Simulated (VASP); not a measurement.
# Co (P6_3/mmc) in VASP: a series of runs, part 2 of 2

VASP 6.6.1. The steps go on from the part before.

## 4. Single point, r2SCAN (9.17 Å³/atom)

This run uses another cell than the first one, of 9.17 Å³/atom.

File POSCAR:

```
Co
1.0
    2.3511848671      0.0000000000      0.0000000000
   -1.1755924336      2.0361858239      0.0000000000
    0.0000000000      0.0000000000      7.6616654794
Co
4
Direct
    0.0000000000      0.0000000000      1.0000000000
    0.0000000000      0.0000000000      0.5000000000
    0.3333333333      0.6666666667      0.2500000000
    0.6666666667      0.3333333333      0.7500000000
```

File INCAR.step1:

```
ALGO     = Normal         # electronic algorithm
EDIFF    = 1E-4           # SCF threshold, eV
ENCUT    = 520            # plane-wave cutoff, eV
GGA      = PE             # functional
ISMEAR   = -1             # smearing method
LASPH    = True           # aspherical terms in the spheres
LCHARG   = False          # write CHGCAR
LREAL    = False          # projectors in reciprocal space
LWAVE    = True           # write WAVECAR
NBANDS   = 26             # bands
NELM     = 100            # most SCF steps
PREC     = Accurate       # precision mode
SIGMA    = 0.1            # smearing width, eV
```

File INCAR.step2:

```
ALGO     = Normal         # electronic algorithm
EDIFF    = 1E-7           # SCF threshold, eV
ENCUT    = 520            # plane-wave cutoff, eV
ISIF     = 2              # what is computed and relaxed
ISMEAR   = -1             # smearing method
ISTART   = 1            
LASPH    = True           # aspherical terms in the spheres
LCHARG   = True           # write CHGCAR
LELF     = True           # ELF
LMIXTAU  = True         
LREAL    = False          # projectors in reciprocal space
LVHAR    = True         
LWAVE    = False          # write WAVECAR
METAGGA  = R2SCAN         # meta-GGA
NBANDS   = 26             # bands
NELM     = 100            # most SCF steps
PREC     = Accurate       # precision mode
SIGMA    = 0.1            # smearing width, eV
```

File KPOINTS:

```
k-points
0
Gamma
  17 17 5
```

Potentials or basis: VASP PAW PBE potentials, release 64 (Co).

Run with:

```console
cat potpaw_PBE.64/Co/POTCAR > POTCAR
cp INCAR.step1 INCAR
mpirun -np 1 vasp_std > vasp.out
cp INCAR.step2 INCAR
mpirun -np 1 vasp_std > vasp.out
```

OUTCAR:

```text
EDIFF = 1E-7
   ENCUT = 520
   ISIF = 2
   ISMEAR = -1
   ISTART = 1
   LASPH = True
   LREAL = False
   METAGGA = R2SCAN
   NELM = 100
   PREC = Accurate

 ion  position               nearest neighbor table
   1  0.000  0.000  0.000-   3 2.35   4 2.35   4 2.35   3 2.35   4 2.35   3 2.35
   2  0.000  0.000  0.500-   3 2.35   4 2.35   4 2.35   3 2.35   4 2.35   3 2.35
   3  0.333  0.667  0.250-   1 2.35   2 2.35   1 2.35   2 2.35   1 2.35   2 2.35
   4  0.667  0.333  0.750-   1 2.35   2 2.35   1 2.35   2 2.35   1 2.35   2 2.35

  LATTYP: Found a hexagonal cell.
 ALAT       =     2.3511848671
 C/A-ratio  =     3.2586401804

  Lattice vectors:

 A1 = (   2.3511848671,   0.0000000000,   0.0000000000)
 A2 = (  -1.1755924336,   2.0361858239,   0.0000000000)
 A3 = (   0.0000000000,   0.0000000000,   7.6616654794)

Analysis of symmetry for initial positions (statically):
=====================================================================
 Subroutine PRICEL returns:
 Original cell was already a primitive cell.

 Routine SETGRP: Setting up the symmetry group for a
 hexagonal supercell.

 Subroutine GETGRP returns: Found 24 space group operations
 (whereof 12 operations were pure point group operations)
 out of a pool of 24 trial point group operations.

The static configuration has the point symmetry D_3d.
 The point group associated with its full space group is D_6h.

Analysis of symmetry for dynamics (positions and initial velocities):
=====================================================================
 Subroutine PRICEL returns:
 Original cell was already a primitive cell.

 Routine SETGRP: Setting up the symmetry group for a
 hexagonal supercell.

 Subroutine GETGRP returns: Found 24 space group operations
 (whereof 12 operations were pure point group operations)
 out of a pool of 24 trial point group operations.

The dynamic configuration has the point symmetry D_3d.
 The point group associated with its full space group is D_6h.

[... 120 lines left out ...]
   IMIX   =      4    mixing-type and parameters
     AMIX     =   0.40;   BMIX     =  1.00
     AMIX_MAG =   1.60;   BMIX_MAG =  1.00
  volume/ion in A,a.u.               =       9.17        61.88
  Fermi-wavevector in a.u.,A,eV,Ry     =   1.626921  3.074435 36.012892  2.646873
  Thomas-Fermi vector in A             =   2.719801
   LORBIT       =      0    0 simple, 1 ext, 2 COOP (PROOUT), +10 PAW based schemes
   METAGGA = R2SCAN    functional components
   LHFCALC =     F    Hartree Fock is set to
   AEXX    =    0.0000 exact exchange contribution
   IVDW    =     0    specifies the selected vdW correction
   LEPSILON=     F    determine dielectric tensor
   LRPA    =     F    only Hartree local field effects (RPA)
 non-spin polarized calculation
  energy-cutoff  :      520.00
  volume of cell :       36.68
 maximum number of plane-waves:      1019
 NGX is ok and might be reduce to    18
   NGX =  9   NGY =  9   NGZ = 29

 number of electron      36.0000001 magnetization

 Free energy of the ion-electron system (eV)
  ---------------------------------------------------
  ext. energy  EPLUGINS =         0.00000000
  ---------------------------------------------------
  free energy    TOTEN  =       -50.76741734 eV

  energy without entropy =      -50.50971035  energy(sigma->0) =      -50.63856385

 E-fermi :  12.6605     XC(G=0): -15.8012

 val. band max:       12.6581127905   @ k =   0.0588  -0.0000   0.4000
 cond. band min:      12.6624568671   @ k =   0.4118   0.0588   0.4000
 fundamental gap:      0.0043440766
 Fermi energy:        12.6604595399

 k-point     1 :       0.0000    0.0000    0.0000
  band No.  band energies     occupation
      1       2.2885      2.00000
      2       4.9036      2.00000
      3       4.9095      2.00000
      4       6.8412      2.00000
      5       9.7824      2.00000
      6       9.7915      2.00000
[... 685 lines left out ...]
     25      21.9287      0.00000
     26      27.4168      0.00000

 [... further k-points ...]

------------------------ aborting loop because EDIFF is reached ----------------------------------------

  FORCE on cell =-STRESS in cart. coord.  units (eV):
  Direction    XX          YY          ZZ          XY          YZ          ZX
  --------------------------------------------------------------------------------------
  -------------------------------------------------------------------------------------
  Total        6.5457076      6.5457076      6.5867570     -0.0000000      0.0000000      0.0000000
  in kB      285.9168874    285.9168874    287.7099282     -0.0000000      0.0000000      0.0000000
  external PRESSURE =     286.5145677 kB  Pullay stress =       0.0000000 kB

 VOLUME and BASIS-vectors are now :
 -----------------------------------------------------------------------------
  energy-cutoff  :      520.00
  volume of cell :       36.68
      direct lattice vectors                 reciprocal lattice vectors
     2.351184867  0.000000000  0.000000000     0.425317470  0.245557156  0.000000000
    -1.175592434  2.036185824  0.000000000     0.000000000  0.491114312  0.000000000
     0.000000000  0.000000000  7.661665479     0.000000000  0.000000000  0.130519925

 POSITION                                       TOTAL-FORCE (eV/Angst)
 -----------------------------------------------------------------------------------
      0.00000      0.00000      0.00000         0.000000     -0.000000      0.000000
      0.00000      0.00000      3.83083         0.000000     -0.000000      0.000000
     -0.00000      1.35746      1.91542         0.000000      0.000000      0.000000
      1.17559      0.67873      5.74625        -0.000000     -0.000000      0.000000
 -----------------------------------------------------------------------------------
    total drift:                                0.000000     -0.000000      0.000000

  FREE ENERGIE OF THE ION-ELECTRON SYSTEM (eV)
  ---------------------------------------------------
  free  energy   TOTEN  =       -50.7674173436 eV

  energy  without entropy=      -50.5097103492  energy(sigma->0) =      -50.63856385
```

OUTCAR.step1:

```text
EDIFF = 1E-4
   ENCUT = 520
   GGA = PE
   ISMEAR = -1
   LASPH = True
   LREAL = False
[... 926 lines left out ...]
      0.00000      0.00000      3.83083         0.000000      0.000000      0.000000
     -0.00000      1.35746      1.91542        -0.000000      0.000000      0.000000
      1.17559      0.67873      5.74625        -0.000000      0.000000     -0.000000
 -----------------------------------------------------------------------------------
    total drift:                                0.000000     -0.000000      0.000000

  FREE ENERGIE OF THE ION-ELECTRON SYSTEM (eV)
  ---------------------------------------------------
  free  energy   TOTEN  =       -26.9840807884 eV

  energy  without entropy=      -26.7124690569  energy(sigma->0) =      -26.84827492
```

Run time: 12 min. Hardware: 1 thread of Intel Xeon 8259CL, shared host; peak memory 0.21 GiB.

What came out:

```yaml
Free_energy: -50.7674 eV
Pressure: 28.7 GPa
Band_gap_on_the_k_mesh: zero (bands 18 and 19 overlap by 1.28 eV)
```

Stress tensor (GPa, compression positive):
```
28.59  0.00  0.00
 0.00 28.59  0.00
 0.00  0.00 28.77
```

Caveat: the cell stands under pressure; the PAW data sets were made with another functional, which shifts forces and pressure a little; the run has no spin polarisation.

## 5. Single point, r2SCAN (9.57 Å³/atom)

This run uses another cell than the first one, of 9.57 Å³/atom.

File POSCAR:

```
Co
1.0
    2.3847777609      0.0000000000      0.0000000000
   -1.1923888805      2.0652781233      0.0000000000
    0.0000000000      0.0000000000      7.7711326330
Co
4
Direct
    0.0000000000      0.0000000000      1.0000000000
    0.0000000000      0.0000000000      0.5000000000
    0.3333333333      0.6666666667      0.2500000000
    0.6666666667      0.3333333333      0.7500000000
```

File INCAR.step1:

```
PREC = Accurate ; ENCUT = 520
ISMEAR = -1 ; SIGMA = 0.1
LREAL = F ; LASPH = T
NELM = 60 ; NBANDS = 26
GGA = PE ; ALGO = Normal
EDIFF = 1E-4 ; LWAVE = T
LCHARG = F
```

File INCAR.step2:

```
PREC = Accurate ; ENCUT = 520
EDIFF = 1E-6 ; ISMEAR = -1
SIGMA = 0.1 ; LREAL = F
LASPH = T ; NELM = 60
ALGO = Normal ; ISIF = 2
LWAVE = F ; LCHARG = F
METAGGA = R2SCAN ; LMIXTAU = T
NBANDS = 26 ; ISTART = 1
```

File KPOINTS:

```
regular mesh
0
Gamma
  17 17 5
```

Run with:

```console
cat potpaw_PBE.64/Co/POTCAR > POTCAR
cp INCAR.step1 INCAR
mpirun -np 1 vasp_std > vasp.out
cp INCAR.step2 INCAR
mpirun -np 1 vasp_std > vasp.out
```

It took 6.8 min on 1 thread of Intel Xeon 8259CL, shared host; peak memory 0.21 GiB.

Results (log left out):

```
Free energy            : -50.9706 eV
Pressure               : 12.8 GPa
Band gap on the k mesh : zero (bands 18 and 19 overlap by 1.20 eV)
```

Stress tensor (GPa, compression positive):
```
12.73  0.00  0.00
 0.00 12.73  0.00
 0.00  0.00 12.81
```

Levels at points of the mesh, in eV from the Fermi level:
```tsv
k point	band 16	band 17	band 18	band 19	band 20	band 21
(0.00, 0.00, 0.00)	-1.02	-1.02	-0.57	-0.57	-0.29	-0.23
```

Caveat: the cell stands under pressure; the PAW data sets were made with another functional, which shifts forces and pressure a little; the run has no spin polarisation. Spin polarisation is off, so any magnetic state and its effect on volume and gap are missing.

## 6. Single point, r2SCAN (9.97 Å³/atom)

File POSCAR:

```
Co
1.0
    2.4174500094      0.0000000000      0.0000000000
   -1.2087250047      2.0935731205      0.0000000000
    0.0000000000      0.0000000000      7.8775997347
Co
4
Direct
    0.0000000000      0.0000000000      1.0000000000
    0.0000000000      0.0000000000      0.5000000000
    0.3333333333      0.6666666667      0.2500000000
    0.6666666667      0.3333333333      0.7500000000
```

File INCAR.step1:

```
PREC     = Accurate       # precision mode
ENCUT    = 520            # plane-wave cutoff, eV
ISMEAR   = -1             # smearing method
SIGMA    = 0.1            # smearing width, eV
LREAL    = False          # projectors in reciprocal space
LASPH    = True           # aspherical terms in the spheres
NELM     = 100            # most SCF steps
NBANDS   = 26             # bands
GGA      = PE             # functional
ALGO     = Normal         # electronic algorithm
EDIFF    = 1E-4           # SCF threshold, eV
LWAVE    = True           # write WAVECAR
LCHARG   = False          # write CHGCAR
```

File INCAR.step2:

```
PREC     = Accurate       # precision mode
ENCUT    = 520            # plane-wave cutoff, eV
EDIFF    = 1E-7           # SCF threshold, eV
ISMEAR   = -1             # smearing method
SIGMA    = 0.1            # smearing width, eV
LREAL    = False          # projectors in reciprocal space
LASPH    = True           # aspherical terms in the spheres
NELM     = 100            # most SCF steps
ALGO     = Normal         # electronic algorithm
ISIF     = 2              # what is computed and relaxed
LWAVE    = False          # write WAVECAR
LCHARG   = False          # write CHGCAR
METAGGA  = R2SCAN         # meta-GGA
LMIXTAU  = True         
NBANDS   = 26             # bands
ISTART   = 1
```

KPOINTS is that of step 5.

Potentials or basis: VASP PAW PBE potentials, release 64 (Co).

Run with:

```console
cat potpaw_PBE.64/Co/POTCAR > POTCAR
cp INCAR.step1 INCAR
mpirun -np 1 vasp_std > vasp.out
cp INCAR.step2 INCAR
mpirun -np 1 vasp_std > vasp.out
```

It took 6.5 min on 1 thread of Intel Xeon 8259CL, shared host; peak memory 0.21 GiB.

The run converged. Its results:

```
Free energy            : -51.0327 eV
Pressure               : 0.2 GPa
Band gap on the k mesh : zero (bands 18 and 19 overlap by 1.13 eV)
```

Levels at points of the mesh, in eV from the Fermi level:
```tsv
k point	band 16	band 17	band 18	band 19	band 20	band 21
(0.00, 0.00, 0.00)	-0.96	-0.96	-0.54	-0.54	-0.23	-0.22
```

Caveat: the PAW data sets were made with another functional, which shifts forces and pressure a little; the run has no spin polarisation.

## 7. Summary

```tsv
cell	k mesh	gap on the mesh (eV)	pressure (GPa)
a = 2.417, b = 2.417, c = 7.878 Å, angles 90.0, 90.0, 120.0°, 4 atoms	14 × 14 × 4	none	0.2
a = 2.317, b = 2.317, c = 7.549 Å, angles 90.0, 90.0, 120.0°, 4 atoms	17 × 17 × 5	none	48.8
a = 2.351, b = 2.351, c = 7.662 Å, angles 90.0, 90.0, 120.0°, 4 atoms	17 × 17 × 5	none	28.7
a = 2.385, b = 2.385, c = 7.771 Å, angles 90.0, 90.0, 120.0°, 4 atoms	17 × 17 × 5	none	12.8
a = 2.417, b = 2.417, c = 7.878 Å, angles 90.0, 90.0, 120.0°, 4 atoms	17 × 17 × 5	none	0.2
```

Alike in all rows: task single point; level r2SCAN; potentials or basis VASP PAW PBE potentials, release 64 (Co); no spin polarisation; cutoff (eV) 520; smearing fermi-dirac 0.1 eV.

Caveats: the PAW data sets were made with another functional, which shifts forces and pressure a little; the run has no spin polarisation; the cell stands under pressure (at least some runs).

Absolute energies hang on the potentials; compare differences alone.
